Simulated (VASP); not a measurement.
# MoW (an interface model) in VASP: single point with PBE

Aim: the single point of MoW (an interface model) with PBE.

All numbers are computed with VASP 6.6.1; they aren't measurements. Logs are shortened: lines on timing, memory, paths and dates and some standing lists are left out, and cuts for length are marked.

## (1) The cell of the first run

The cell holds layers of an interface, 8 atoms: a = 2.757 Å, b = 2.757 Å, c = 28.107 Å, α = 90.00°, β = 90.00°, γ = 109.47°.

## (2) Single point, PBE

File INCAR:

```
SYSTEM = MoW
ALGO     = Normal         ! electronic algorithm
DIPOL    = 0.5 0.5 0.490
EDIFF    = 1E-6           ! SCF threshold, eV
ENCUT    = 400            ! plane-wave cutoff, eV
GGA      = PE             ! functional
GGA_COMPAT= .False.      
IDIPOL   = 3            
ISIF     = 2              ! what is computed and relaxed
ISMEAR   = 1              ! smearing method
LASPH    = .True.         ! aspherical terms in the spheres
LCHARG   = .False.        ! write CHGCAR
LDIPOL   = .True.       
LREAL    = .False.        ! projectors in reciprocal space
LWAVE    = .False.        ! write WAVECAR
NBANDS   = 66             ! bands
NELM     = 120            ! most SCF steps
NELMDL   = -8           
PREC     = Accurate       ! precision mode
SIGMA    = 0.1            ! smearing width, eV
```

File KPOINTS:

```
k-points
0
Gamma
  9 9 1
  0 0 0
```

File POSCAR:

```
MoW
1.0
    2.7570602480      0.0000000004      0.0000000000
   -0.9190201160      2.5993813182      0.0000000000
    0.0000000000      0.0000000000     28.1066584659
W Mo
4 4
Direct
    0.0000000000      0.0000000000      0.2134725481
    0.4995204367      0.5004795633      0.2904991455
   -0.0008939406      0.0008939406      0.3709873775
    0.4995471755      0.5004528245      0.4506957618
    0.9996716515      0.0003283485      0.5303072179
    0.4998119578      0.5001880422      0.6090891772
    0.9993792061      0.0006207939      0.6886177098
    0.4994293625      0.5005706375      0.7633353897
```

Potentials or basis: VASP PAW PBE potentials, release 64 (W_sv, Mo_sv).

Started as:

```sh
$ cat potpaw_PBE.64/W_sv/POTCAR potpaw_PBE.64/Mo_sv/POTCAR > POTCAR
$ mpirun -np 1 vasp_std > vasp.out
```

OUTCAR:

```text
SYSTEM = MoW
   EDIFF = 1E-6
   ENCUT = 400
   GGA = PE
   ISIF = 2
   ISMEAR = 1
   LASPH = .True.
   LREAL = .False.
   NELM = 120
   NELMDL = -8
   PREC = Accurate

 ion  position               nearest neighbor table
   1  0.000  0.000  0.213-   2 2.69   2 2.69   2 3.12   2 3.12
   2  0.500  0.500  0.290-   1 2.69   1 2.69   3 2.77   3 2.77   1 3.12   1 3.12   3 3.19   3 3.19

   3  0.999  0.001  0.371-   4 2.75   4 2.75   2 2.77   2 2.77   4 3.17   4 3.18   2 3.19   2 3.19

   4  0.500  0.500  0.451-   5 2.75   5 2.75   3 2.75   3 2.75   5 3.17   5 3.17   3 3.17   3 3.18

   5  1.000  0.000  0.530-   6 2.73   6 2.73   4 2.75   4 2.75   6 3.16   6 3.16   4 3.17   4 3.17

   6  0.500  0.500  0.609-   5 2.73   5 2.73   7 2.74   7 2.74   5 3.16   5 3.16   7 3.17   7 3.17

   7  0.999  0.001  0.689-   8 2.64   8 2.64   6 2.74   6 2.74   8 3.08   8 3.08   6 3.17   6 3.17

   8  0.499  0.501  0.763-   7 2.64   7 2.64   7 3.08   7 3.08

  LATTYP: Found a base centered orthorhombic cell.
 ALAT       =     3.1835789242
 B/A-ratio  =     1.4142135814
 C/A-ratio  =     8.8286356756

  Lattice vectors:

 A1 = (   2.7570602480,   0.0000000004,   0.0000000000)
 A2 = (  -0.9190201160,   2.5993813182,   0.0000000000)
 A3 = (   0.0000000000,   0.0000000000,  28.1066584659)

Analysis of symmetry for initial positions (statically):
=====================================================================
 Subroutine PRICEL returns:
 Original cell was already a primitive cell.

 Routine SETGRP: Setting up the symmetry group for a
 base centered orthorhombic supercell.

 Subroutine GETGRP returns: Found  2 space group operations
 (whereof  2 operations were pure point group operations)
 out of a pool of  8 trial point group operations.

The static configuration has the point symmetry C_1h.

Analysis of symmetry for dynamics (positions and initial velocities):
=====================================================================
 Subroutine PRICEL returns:
 Original cell was already a primitive cell.

 Routine SETGRP: Setting up the symmetry group for a
 base centered orthorhombic supercell.

 Subroutine GETGRP returns: Found  2 space group operations
 (whereof  2 operations were pure point group operations)
 out of a pool of  8 trial point group operations.

The dynamic configuration has the point symmetry C_1h.

 Subroutine INISYM returns: Found  2 space group operations
 (whereof  2 operations are pure point group operations),
 and found     1 'primitive' translations

----------------------------------------------------------------------------------------

                                     Primitive cell

  volume of cell :     201.4306

  direct lattice vectors                    reciprocal lattice vectors
     2.757060248  0.000000000  0.000000000     0.362705168  0.128235647  0.000000000
    -0.919020116  2.599381318  0.000000000    -0.000000000  0.384706927  0.000000000
     0.000000000  0.000000000 28.106658466     0.000000000  0.000000000  0.035578758

  length of vectors
     2.757060248  2.757060248 28.106658466     0.384706927  0.384706927  0.035578758

  position of ions in fractional coordinates (direct lattice)
     0.000000000  0.000000000  0.213472548
     0.499520437  0.500479563  0.290499146
     0.999106059  0.000893941  0.370987378
     0.499547175  0.500452825  0.450695762
     0.999671652  0.000328348  0.530307218
     0.499811958  0.500188042  0.609089177
     0.999379206  0.000620794  0.688617710
     0.499429363  0.500570637  0.763335390

  ion indices of the primitive-cell ions
   primitive index   ion index
                 1           1
                 2           2
                 3           3
                 4           4
                 5           5
                 6           6
                 7           7
                 8           8

----------------------------------------------------------------------------------------

 KPOINTS: k-points

Automatic generation of k-mesh.
 Grid dimensions read from file:
 generate k-points for:    9    9    1

 Generating k-lattice:

  Cartesian coordinates                     Fractional coordinates (reciprocal lattice)
     0.040300574  0.014248405  0.000000000     0.111111111 -0.000000000  0.000000000
    -0.000000000  0.042745214  0.000000000     0.000000000  0.111111111  0.000000000
     0.000000000  0.000000000  0.035578758     0.000000000  0.000000000  1.000000000

  Length of vectors
     0.042745214  0.042745214  0.035578758

  Shift w.r.t. Gamma in fractional coordinates (k-lattice)
     0.000000000  0.000000000  0.000000000

 Subroutine IBZKPT returns following result:
 ===========================================

 Found     25 irreducible k-points:

 Following reciprocal coordinates:
            Coordinates               Weight
  0.000000  0.000000  0.000000      1.000000
  0.111111  0.000000  0.000000      4.000000
  0.222222  0.000000  0.000000      4.000000
  0.333333  0.000000  0.000000      4.000000
  0.444444  0.000000  0.000000      4.000000
  0.111111  0.111111  0.000000      2.000000
[... 16 lines left out ...]
 -0.333333  0.333333  0.000000      2.000000
  0.444444  0.444444  0.000000      2.000000
   k-points           NKPTS =     25   k-points in BZ     NKDIM =     25   number of bands    NBANDS=     66
   number of dos      NEDOS =    301   number of ions     NIONS =      8
   total plane-waves  NPLWV =  62208
   dimension x,y,z NGX =    18 NGY =   18 NGZ =  192
   dimension x,y,z NGXF=    36 NGYF=   36 NGZF=  384
   ions per type =               4   4
   NGX,Y,Z   is equivalent  to a cutoff of  10.85, 10.85, 11.36 a.u.
   NGXF,Y,Z  is equivalent  to a cutoff of  21.71, 21.71, 22.71 a.u.
 SYSTEM =  MoW
   PREC   = accura    normal or accurate (medium, high low for compatibility)
   ISTART =      0    job   : 0-new  1-cont  2-samecut
   ICHARG =      2    charge: 1-file 2-atom 10-const
   ISPIN  =      1    spin polarized calculation?
   LNONCOLLINEAR =      F non collinear calculations
   LSORBIT =      F    spin-orbit coupling
   LASPH  =      T    aspherical Exc in radial PAW
   ENCUT  =  400.0 eV  29.40 Ry    5.42 a.u.   4.50  4.50 45.83*2*pi/ulx,y,z
   NELM   =    120;   NELMIN=  2; NELMDL= -8     # of ELM steps
   EDIFF  = 0.1E-05   stopping-criterion for ELM
   LREAL  =      F    real-space projection
   EDIFFG = 0.1E-04   stopping-criterion for IOM
   NSW    =      0    number of steps for IOM
   IBRION =     -1    ionic relax: 0-MD 1-quasi-New 2-CG
   NFREE  =      0    steps in history (QN), initial steepest desc. (CG)
   ISIF   =      2    stress and relaxation
   ISYM   =      2    0-nonsym 1-usesym 2-fastsym
   POTIM  = 0.5000    time-step for ionic-motion
   TEBEG  =    0.0;   TEEND  =   0.0 temperature during run
   PSTRESS=    0.0 pullay stress
   NELECT =     112.0000    total number of electrons
   NUPDOWN=      -1.0000    fix difference up-down
   EMIN   =  10.00;   EMAX   =-10.00  energy-range for DOS
   EFERMI =   0.00;   METHOD = LEGACY
   ISMEAR =     1;   SIGMA  =   0.10  broadening in eV -4-tet -1-fermi 0-gaus
   EFERMI_NEDOS =   21; number of points for ismear=-14 and -15
   IALGO  =     38    algorithm
   IMIX   =      4    mixing-type and parameters
     AMIX     =   0.40;   BMIX     =  1.00
     AMIX_MAG =   1.60;   BMIX_MAG =  1.00
  volume/ion in A,a.u.               =      25.18       169.92
  Fermi-wavevector in a.u.,A,eV,Ry     =   1.346188  2.543926 24.656775  1.812222
  Thomas-Fermi vector in A             =   2.474040
   LORBIT       =      0    0 simple, 1 ext, 2 COOP (PROOUT), +10 PAW based schemes
   GGA     = PE    functional components
   LHFCALC =     F    Hartree Fock is set to
   AEXX    =    0.0000 exact exchange contribution
   IVDW    =     0    specifies the selected vdW correction
   LEPSILON=     F    determine dielectric tensor
   LRPA    =     F    only Hartree local field effects (RPA)
 non-spin polarized calculation
 Methfessel and Paxton  Order N= 1 SIGMA  =   0.10
  energy-cutoff  :      400.00
  volume of cell :      201.43
 maximum number of plane-waves:      3733
 NGX is ok and might be reduce to    18
   NGX =  9   NGY =  9   NGZ = 91

 dipolmoment           0.000000      0.000000      0.002911 electrons x Angstroem

 number of electron     112.0000017 magnetization

 dipolmoment           0.000000      0.000000     -0.013992 electrons x Angstroem

 Free energy of the ion-electron system (eV)
  ---------------------------------------------------
  ext. energy  EPLUGINS =         0.00000000
  ---------------------------------------------------
  free energy    TOTEN  =       -92.87667387 eV

  energy without entropy =      -92.87948510  energy(sigma->0) =      -92.87761095

 E-fermi :   5.8878     XC(G=0):  -9.2396

 val. band max:        5.8771057973   @ k =  -0.2222   0.1111   0.0000
 cond. band min:       5.8914082300   @ k =   0.4444   0.0000   0.0000
 fundamental gap:      0.0143024327
 Fermi energy:         5.8878423532

 k-point     1 :       0.0000    0.0000    0.0000
  band No.  band energies     occupation
      1     -68.3623      2.00000
      2     -68.3207      2.00000
      3     -68.2759      2.00000
      4     -68.1885      2.00000
      5     -55.4456      2.00000
      6     -55.3727      2.00000
[... 58 lines left out ...]
     65       7.3855     -0.00000
     66       7.4879     -0.00000

 k-point     2 :       0.1111    0.0000    0.0000
  band No.  band energies     occupation
      1     -68.3521      2.00000
      2     -68.3126      2.00000
      3     -68.2707      2.00000
      4     -68.1830      2.00000
      5     -55.4257      2.00000
      6     -55.3570      2.00000
[... 1507 lines left out ...]
     65       7.4955     -0.00000
     66       7.9555      0.00000

 k-point    24 :       0.4444    0.4444    0.0000
  band No.  band energies     occupation
      1     -68.2412      2.00000
      2     -68.2103      2.00000
      3     -68.1809      2.00000
      4     -68.0913      2.00000
      5     -55.2135      2.00000
      6     -55.1654      2.00000
[... 58 lines left out ...]
     65       9.0264      0.00000
     66       9.2452      0.00000

 [... further k-points ...]

------------------------ aborting loop because EDIFF is reached ----------------------------------------

 vacuum level on the upper side and lower side of the slab       (xc-potential included)        -0.458        -0.120

  FORCE on cell =-STRESS in cart. coord.  units (eV):
  Direction    XX          YY          ZZ          XY          YZ          ZX
  --------------------------------------------------------------------------------------
  -------------------------------------------------------------------------------------
  Total       -3.7587323     -4.0724617      0.2021598     -0.4436803     -0.0089520      0.0126599
  in kB      -29.8969243    -32.3923250      1.6079775     -3.5290293     -0.0712039      0.1006969
  external PRESSURE =     -20.2270906 kB  Pullay stress =       0.0000000 kB

 VOLUME and BASIS-vectors are now :
 -----------------------------------------------------------------------------
  energy-cutoff  :      400.00
  volume of cell :      201.43
      direct lattice vectors                 reciprocal lattice vectors
     2.757060248  0.000000000  0.000000000     0.362705168  0.128235647  0.000000000
    -0.919020116  2.599381318  0.000000000    -0.000000000  0.384706927  0.000000000
     0.000000000  0.000000000 28.106658466     0.000000000  0.000000000  0.035578758

 POSITION                                       TOTAL-FORCE (eV/Angst)
 -----------------------------------------------------------------------------------
      0.00000      0.00000      6.00000        -0.006210      0.004391     -0.065088
      0.91726      1.30094      8.16496         0.001654     -0.001169      0.013549
      2.75377      0.00232     10.42722         0.009989     -0.007063      0.007607
      0.91736      1.30087     12.66755        -0.003984      0.002817      0.007340
      2.75585      0.00085     14.90516         0.000144     -0.000102     -0.003293
      0.91833      1.30018     17.11946        -0.006093      0.004309      0.001022
      2.75478      0.00161     19.35474         0.005616     -0.003971      0.010532
      0.91692      1.30117     21.45481        -0.001115      0.000788      0.028331
 -----------------------------------------------------------------------------------
    total drift:                                0.000014     -0.000010     -0.001144

  FREE ENERGIE OF THE ION-ELECTRON SYSTEM (eV)
  ---------------------------------------------------
  free  energy   TOTEN  =       -92.8766738732 eV

  energy  without entropy=      -92.8794850959  energy(sigma->0) =      -92.87761095

 vacuum level on the upper side and lower side of the slab        10.104        10.456
```

It took 34 min on 1 thread of Intel Xeon 8259CL, shared host; peak memory 0.33 GiB.

Results:

* Free energy: -92.8767 eV
* Largest force: 0.066 eV/Å
* Band gap on the k mesh: zero (bands 56 and 57 overlap by 2.03 eV)

Forces in eV/Å, atoms in the order of the input:
```
W   -0.006  0.004 -0.065
W    0.002 -0.001  0.014
W    0.010 -0.007  0.008
W   -0.004  0.003  0.007
Mo   0.000  0.000 -0.003
Mo  -0.006  0.004  0.001
Mo   0.006 -0.004  0.011
Mo  -0.001  0.001  0.028
```

Caveat: spin-orbit coupling is left out, which moves the levels of the heavy elements.
